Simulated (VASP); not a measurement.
# MnO2 (P-3m1) in VASP: further runs

Runs on MnO2. Level: LDA. Tasks: single point.

All numbers are computed with VASP 6.6.1; they aren't measurements. Logs are shortened: lines on timing, memory, paths and dates and some standing lists are left out, and cuts for length are marked.

### 1 The cell of the first run

It takes space group P-3m1 (No. 164, trigonal). The conventional cell has a = 2.798 Å, b = 2.798 Å, c = 4.507 Å, α = 90.00°, β = 90.00°, γ = 120.00°. Mn (site symmetry -3m) has 6 O at 1.86 Å within 2.5 Å. Within 2.5 Å of O (site symmetry 3m) lie 3 Mn at 1.86 Å and 3 O at 2.46 Å.

### 2 Single point, LDA, collinear spin, ferromagnetic start (10.19 Å³/atom)

INCAR

```
ALGO = Normal
EDIFF = 1E-6
ENCUT = 520
ISIF = 2
ISMEAR = -1
ISPIN = 2
LASPH = T
LCHARG = F
LMAXMIX = 4
LORBIT = 11
LREAL = F
LWAVE = F
MAGMOM = 4 0 0
NBANDS = 24
NELM = 150
PREC = Accurate
SIGMA = 0.03
```

KPOINTS

```
k-points
0
Gamma
  11 11 6
```

POSCAR

```
MnO2
1.0
    2.7982643040      0.0000000000      0.0000000000
   -1.3991321520      2.4233679738      0.0000000000
    0.0000000000      0.0000000000      4.5074421091
Mn O
1 2
Direct
    0.0000000000      0.0000000000      0.5000000000
    0.6666666667      0.3333333333      0.2937074300
    0.3333333333      0.6666666667      0.7062925700
```

Potentials or basis: VASP PAW LDA potentials, release 64 (Mn_pv, O).

Launch:

```bash
$ cat potpaw_LDA.64/Mn_pv/POTCAR potpaw_LDA.64/O/POTCAR > POTCAR
$ mpirun -np 1 vasp_std > vasp.out
```

OUTCAR:

```text
EDIFF = 1E-6
   ENCUT = 520
   ISIF = 2
   ISMEAR = -1
   ISPIN = 2
   LASPH = T
   LORBIT = 11
   LREAL = F
   NELM = 150
   PREC = Accurate

 ion  position               nearest neighbor table
   1  0.000  0.000  0.500-   2 1.86   3 1.86   2 1.86   3 1.86   2 1.86   3 1.86
   2  0.667  0.333  0.294-   1 1.86   1 1.86   1 1.86
   3  0.333  0.667  0.706-   1 1.86   1 1.86   1 1.86

  LATTYP: Found a hexagonal cell.
 ALAT       =     2.7982643040
 C/A-ratio  =     1.6107992739

  Lattice vectors:

 A1 = (   2.7982643040,   0.0000000000,   0.0000000000)
 A2 = (  -1.3991321520,   2.4233679738,   0.0000000000)
 A3 = (   0.0000000000,   0.0000000000,   4.5074421091)

Analysis of symmetry for initial positions (statically):
=====================================================================
 Subroutine PRICEL returns:
 Original cell was already a primitive cell.

 Routine SETGRP: Setting up the symmetry group for a
 hexagonal supercell.

 Subroutine GETGRP returns: Found 12 space group operations
 (whereof 12 operations were pure point group operations)
 out of a pool of 24 trial point group operations.

The static configuration has the point symmetry D_3d.

Analysis of symmetry for dynamics (positions and initial velocities):
=====================================================================
 Subroutine PRICEL returns:
 Original cell was already a primitive cell.

 Routine SETGRP: Setting up the symmetry group for a
 hexagonal supercell.

 Subroutine GETGRP returns: Found 12 space group operations
 (whereof 12 operations were pure point group operations)
 out of a pool of 24 trial point group operations.

The dynamic configuration has the point symmetry D_3d.

Analysis of structural, dynamic, and magnetic symmetry:
=====================================================================
 Subroutine PRICEL returns:
 Original cell was already a primitive cell.

 Routine SETGRP: Setting up the symmetry group for a
 hexagonal supercell.

 Subroutine GETGRP returns: Found 12 space group operations
 (whereof 12 operations were pure point group operations)
 out of a pool of 24 trial point group operations.

The overall configuration has the point symmetry D_3d.

 Subroutine INISYM returns: Found 12 space group operations
 (whereof 12 operations are pure point group operations),
 and found     1 'primitive' translations

----------------------------------------------------------------------------------------

                                     Primitive cell

  volume of cell :      30.5660

  direct lattice vectors                    reciprocal lattice vectors
     2.798264304  0.000000000  0.000000000     0.357364384  0.206324423  0.000000000
    -1.399132152  2.423367974  0.000000000     0.000000000  0.412648847  0.000000000
     0.000000000  0.000000000  4.507442109     0.000000000  0.000000000  0.221855317

  length of vectors
     2.798264304  2.798264304  4.507442109     0.412648847  0.412648847  0.221855317

  position of ions in fractional coordinates (direct lattice)
     0.000000000  0.000000000  0.500000000
     0.666666667  0.333333333  0.293707430
     0.333333333  0.666666667  0.706292570

  ion indices of the primitive-cell ions
   primitive index   ion index
                 1           1
                 2           2
                 3           3

----------------------------------------------------------------------------------------

 KPOINTS: k-points

Automatic generation of k-mesh.
 Grid dimensions read from file:
 generate k-points for:   11   11    6

 Generating k-lattice:

  Cartesian coordinates                     Fractional coordinates (reciprocal lattice)
     0.032487671  0.018756766  0.000000000     0.090909091  0.000000000  0.000000000
     0.000000000  0.037513532  0.000000000     0.000000000  0.090909091  0.000000000
     0.000000000  0.000000000  0.036975886     0.000000000  0.000000000  0.166666667

  Length of vectors
     0.037513532  0.037513532  0.036975886

  Shift w.r.t. Gamma in fractional coordinates (k-lattice)
     0.000000000  0.000000000  0.000000000

 Subroutine IBZKPT returns following result:
 ===========================================

 Found     84 irreducible k-points:

 Following reciprocal coordinates:
            Coordinates               Weight
  0.000000  0.000000  0.000000      1.000000
  0.090909  0.000000  0.000000      6.000000
  0.181818  0.000000  0.000000      6.000000
  0.272727  0.000000  0.000000      6.000000
  0.363636  0.000000  0.000000      6.000000
  0.454545  0.000000  0.000000      6.000000
[... 16 lines left out ...]
  0.000000  0.272727  0.166667      6.000000
  0.363636  0.000000  0.166667      6.000000
 [... further k-points ...]
   k-points           NKPTS =     84   k-points in BZ     NKDIM =     84   number of bands    NBANDS=     24
   number of dos      NEDOS =    301   number of ions     NIONS =      3
   total plane-waves  NPLWV =  20736
   dimension x,y,z NGX =    24 NGY =   24 NGZ =   36
   dimension x,y,z NGXF=    48 NGYF=   48 NGZF=   72
   ions per type =               1   2
   NGX,Y,Z   is equivalent  to a cutoff of  14.26, 14.26, 13.28 a.u.
   NGXF,Y,Z  is equivalent  to a cutoff of  28.52, 28.52, 26.56 a.u.
 SYSTEM =  unknown system
   PREC   = accura    normal or accurate (medium, high low for compatibility)
   ISTART =      0    job   : 0-new  1-cont  2-samecut
   ICHARG =      2    charge: 1-file 2-atom 10-const
   ISPIN  =      2    spin polarized calculation?
   LNONCOLLINEAR =      F non collinear calculations
   LSORBIT =      F    spin-orbit coupling
   LASPH  =      T    aspherical Exc in radial PAW
   ENCUT  =  520.0 eV  38.22 Ry    6.18 a.u.   5.20  5.20  8.38*2*pi/ulx,y,z
   NELM   =    150;   NELMIN=  2; NELMDL= -5     # of ELM steps
   EDIFF  = 0.1E-05   stopping-criterion for ELM
   LREAL  =      F    real-space projection
   EDIFFG = 0.1E-04   stopping-criterion for IOM
   NSW    =      0    number of steps for IOM
   IBRION =     -1    ionic relax: 0-MD 1-quasi-New 2-CG
   NFREE  =      0    steps in history (QN), initial steepest desc. (CG)
   ISIF   =      2    stress and relaxation
   ISYM   =      2    0-nonsym 1-usesym 2-fastsym
   POTIM  = 0.5000    time-step for ionic-motion
   TEBEG  =    0.0;   TEEND  =   0.0 temperature during run
   PSTRESS=    0.0 pullay stress
   NELECT =      25.0000    total number of electrons
   NUPDOWN=      -1.0000    fix difference up-down
   EMIN   =  10.00;   EMAX   =-10.00  energy-range for DOS
   EFERMI =   0.00;   METHOD = LEGACY
   ISMEAR =    -1;   SIGMA  =   0.03  broadening in eV -4-tet -1-fermi 0-gaus
   EFERMI_NEDOS =   21; number of points for ismear=-14 and -15
   IALGO  =     38    algorithm
   IMIX   =      4    mixing-type and parameters
     AMIX     =   0.40;   BMIX     =  1.00
     AMIX_MAG =   1.60;   BMIX_MAG =  1.00
  volume/ion in A,a.u.               =      10.19        68.76
  Fermi-wavevector in a.u.,A,eV,Ry     =   1.531001  2.893172 31.891559  2.343963
  Thomas-Fermi vector in A             =   2.638406
   LORBIT       =     11    0 simple, 1 ext, 2 COOP (PROOUT), +10 PAW based schemes
   GGA     = CA    functional components
   LHFCALC =     F    Hartree Fock is set to
   AEXX    =    0.0000 exact exchange contribution
   IVDW    =     0    specifies the selected vdW correction
   LEPSILON=     F    determine dielectric tensor
   LRPA    =     F    only Hartree local field effects (RPA)
 spin polarized calculation
  energy-cutoff  :      520.00
  volume of cell :       30.57
 maximum number of plane-waves:       835
 NGX is ok and might be reduce to    24

 number of electron      25.0000014 magnetization       2.9923026

 Free energy of the ion-electron system (eV)
  ---------------------------------------------------
  ext. energy  EPLUGINS =         0.00000000
  ---------------------------------------------------
  free energy    TOTEN  =       -26.13288562 eV

  energy without entropy =      -26.13226453  energy(sigma->0) =      -26.13257507

 E-fermi :   4.0440     XC(G=0): -11.7722

 val. band max:        4.0067560460   @ k =   0.0909   0.0000   0.5000
 cond. band min:       4.0776645596   @ k =   0.0000   0.0000   0.5000
 fundamental gap:      0.0709085136
 Fermi energy:         4.0439525015

 spin component 1

 k-point     1 :       0.0000    0.0000    0.0000
  band No.  band energies     occupation
      1     -46.0910      1.00000
      2     -46.0910      1.00000
      3     -46.0534      1.00000
      4     -16.2751      1.00000
      5     -13.5840      1.00000
      6      -3.0937      1.00000
[... 16 lines left out ...]
     23      27.9918      0.00000
     24      28.2174      0.00000

 k-point     2 :       0.0909    0.0000    0.0000
  band No.  band energies     occupation
      1     -46.1087      1.00000
      2     -46.0950      1.00000
      3     -46.0504      1.00000
      4     -16.1516      1.00000
      5     -13.6266      1.00000
      6      -2.9527      1.00000
[... 16 lines left out ...]
     23      28.2845      0.00000
     24      28.5435      0.00000

 k-point     3 :       0.1818    0.0000    0.0000
  band No.  band energies     occupation
      1     -46.1558      1.00000
      2     -46.1054      1.00000
      3     -46.0425      1.00000
      4     -15.8072      1.00000
      5     -13.7424      1.00000
      6      -2.8012      1.00000
[... 16 lines left out ...]
     23      26.1054      0.00000
     24      27.7672      0.00000
[... 514 lines left out ...]
 k-point    23 :       0.0000    0.2727    0.1667
  band No.  band energies     occupation
      1     -46.2170      1.00000
      2     -46.1191      1.00000
      3     -46.0320      1.00000
      4     -15.3044      1.00000
      5     -13.9149      1.00000
      6      -3.0021      1.00000
[... 16 lines left out ...]
     23      25.6021      0.00000
     24      26.4259      0.00000

 k-point    24 :       0.3636    0.0000    0.1667
  band No.  band energies     occupation
      1     -46.2729      1.00000
      2     -46.1317      1.00000
      3     -46.0224      1.00000
      4     -14.7905      1.00000
      5     -14.0846      1.00000
      6      -3.2327      1.00000
[... 16 lines left out ...]
     23      25.1957      0.00000
     24      27.1417      0.00000

 [... further k-points ...]

 spin component 2

 k-point     1 :       0.0000    0.0000    0.0000
  band No.  band energies     occupation
      1     -43.3672      1.00000
      2     -43.3672      1.00000
      3     -43.2226      1.00000
      4     -16.0215      1.00000
      5     -13.3616      1.00000
      6      -2.3438      1.00000
[... 16 lines left out ...]
     23      28.7590      0.00000
     24      28.9696      0.00000

 k-point     2 :       0.0909    0.0000    0.0000
  band No.  band energies     occupation
      1     -43.3878      1.00000
      2     -43.3716      1.00000
      3     -43.2190      1.00000
      4     -15.8975      1.00000
      5     -13.4008      1.00000
      6      -2.2010      1.00000
[... 16 lines left out ...]
     23      28.8681      0.00000
     24      29.0436      0.00000

 k-point     3 :       0.1818    0.0000    0.0000
  band No.  band energies     occupation
      1     -43.4427      1.00000
      2     -43.3836      1.00000
      3     -43.2092      1.00000
      4     -15.5523      1.00000
      5     -13.5080      1.00000
      6      -1.9851      1.00000
[... 16 lines left out ...]
     23      26.4434      0.00000
     24      28.2711      0.00000
[... 514 lines left out ...]
 k-point    23 :       0.0000    0.2727    0.1667
  band No.  band energies     occupation
      1     -43.5141      1.00000
      2     -43.3992      1.00000
      3     -43.1963      1.00000
      4     -15.0490      1.00000
      5     -13.6712      1.00000
      6      -2.2546      1.00000
[... 16 lines left out ...]
     23      26.3187      0.00000
     24      26.7080      0.00000

 k-point    24 :       0.3636    0.0000    0.1667
  band No.  band energies     occupation
      1     -43.5790      1.00000
      2     -43.4136      1.00000
      3     -43.1844      1.00000
      4     -14.5349      1.00000
      5     -13.8347      1.00000
      6      -2.5350      1.00000
[... 16 lines left out ...]
     23      25.7635      0.00000
     24      27.3824      0.00000

 [... further k-points ...]

------------------------ aborting loop because EDIFF is reached ----------------------------------------

  FORCE on cell =-STRESS in cart. coord.  units (eV):
  Direction    XX          YY          ZZ          XY          YZ          ZX
  --------------------------------------------------------------------------------------
  -------------------------------------------------------------------------------------
  Total        1.2123223      1.2123223      0.6923029      0.0000000      0.0000000     -0.0000000
  in kB       63.5463205     63.5463205     36.2884528      0.0000000      0.0000000     -0.0000000
  external PRESSURE =      54.4603646 kB  Pullay stress =       0.0000000 kB

 VOLUME and BASIS-vectors are now :
 -----------------------------------------------------------------------------
  energy-cutoff  :      520.00
  volume of cell :       30.57
      direct lattice vectors                 reciprocal lattice vectors
     2.798264304  0.000000000  0.000000000     0.357364384  0.206324423  0.000000000
    -1.399132152  2.423367974  0.000000000     0.000000000  0.412648847  0.000000000
     0.000000000  0.000000000  4.507442109     0.000000000  0.000000000  0.221855317

 POSITION                                       TOTAL-FORCE (eV/Angst)
 -----------------------------------------------------------------------------------
      0.00000      0.00000      2.25372         0.000000      0.000000      0.000000
      1.39913      0.80779      1.32387        -0.000000      0.000000     -0.508863
     -0.00000      1.61558      3.18357         0.000000     -0.000000      0.508863
 -----------------------------------------------------------------------------------
    total drift:                               -0.000000      0.000000      0.000000

  FREE ENERGIE OF THE ION-ELECTRON SYSTEM (eV)
  ---------------------------------------------------
  free  energy   TOTEN  =       -26.1328856217 eV

  energy  without entropy=      -26.1322645267  energy(sigma->0) =      -26.13257507

 total charge

# of ion       s       p       d       tot
------------------------------------------
    1        0.383   6.528   5.032  11.943
    2        1.571   3.427   0.000   4.999
    3        1.571   3.427   0.000   4.999
--------------------------------------------------
tot          3.525  13.383   5.032  21.940

 magnetization (x)

# of ion       s       p       d       tot
------------------------------------------
    1        0.030   0.038   2.658   2.726
    2        0.004   0.082   0.000   0.086
    3        0.004   0.082   0.000   0.086
--------------------------------------------------
tot          0.038   0.202   2.658   2.898
```

It took 81 s on 1 thread of AMD EPYC 9R45 (Zen 5), shared host; peak memory 0.18 GiB.

What came out:

```
Free energy                                           : -26.1329 eV
Pressure                                              : 5.4 GPa
Largest force                                         : 0.509 eV/Å
Band gap on the k mesh                                : 0.07 eV (least direct gap 0.10 eV)
Net moment                                            : 2.99 μB per cell
Site moments                                          : Mn +2.73; O +0.09 μB
Valence electrons inside the program's atomic spheres : Mn 11.94; O 5.00
```

Forces in eV/Å, atoms in the order of the input:
```
Mn   0.000  0.000  0.000
O    0.000  0.000 -0.509
O    0.000  0.000  0.509
```

Caveat: the cell stands under pressure; a cell with one magnetic atom can't hold antiferromagnetic order, which such compounds often take.

(Continued in part 2 of 3.)
